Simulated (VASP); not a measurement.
Wanted: the native input for a VASP 6.6.1 run.

```yaml
Task: single point
Functional: LDA
Potentials_or_basis: VASP PAW LDA potentials, release 64 (Co)
Cutoff: 600 eV
k_mesh: 15 × 15 × 8
Occupations: fermi-dirac, width 0.1 eV
Spin: no spin polarisation
Dipole_correction: no
Further_INCAR_settings: ALGO = Normal; EDIFF = 1e-06; NBANDS = 16
```

The structure of Co lies in POSCAR:

```
Co
1.0
    2.3995686430      0.0000000000      0.0000000000
   -1.1997843215      2.0780874030      0.0000000000
    0.0000000000      0.0000000000      3.8656883379
Co
2
Direct
    0.3333333333      0.6666666667      0.2500000000
    0.6666666667      0.3333333333      0.7500000000
```

These files were run (other wordings do the same):

INCAR

```
SYSTEM = Co
PREC     = Accurate       ! precision mode
ENCUT    = 600            ! plane-wave cutoff, eV
EDIFF    = 1E-6           ! SCF threshold, eV
ISMEAR   = -1             ! smearing method
SIGMA    = 0.1            ! smearing width, eV
LREAL    = .False.        ! projectors in reciprocal space
LASPH    = .True.         ! aspherical terms in the spheres
NELM     = 120            ! most SCF steps
ALGO     = Normal         ! electronic algorithm
ISIF     = 2              ! what is computed and relaxed
LWAVE    = .False.        ! write WAVECAR
LCHARG   = .True.         ! write CHGCAR
GGA      = CA             ! functional
LELF     = .True.         ! ELF
LVHAR    = .True.       
NBANDS   = 16             ! bands
GGA_COMPAT= .False.
```

KPOINTS

```
Automatic mesh
0
Gamma
  15 15 8
  0 0 0
```

Potentials or basis: VASP PAW LDA potentials, release 64 (Co).

Run with:

```bash
$ cat potpaw_LDA.64/Co/POTCAR > POTCAR
$ mpirun -np 1 vasp_std > vasp.out
```

Results of the run:

The pressure is -1.0 GPa and the band gap on the k mesh is zero (bands 9 and 10 overlap by 1.74 eV).

Caveat: the run has no spin polarisation.

Wall time 29 s on 1 thread of Intel Xeon 8481C (shared host), peak memory 0.15 GiB.
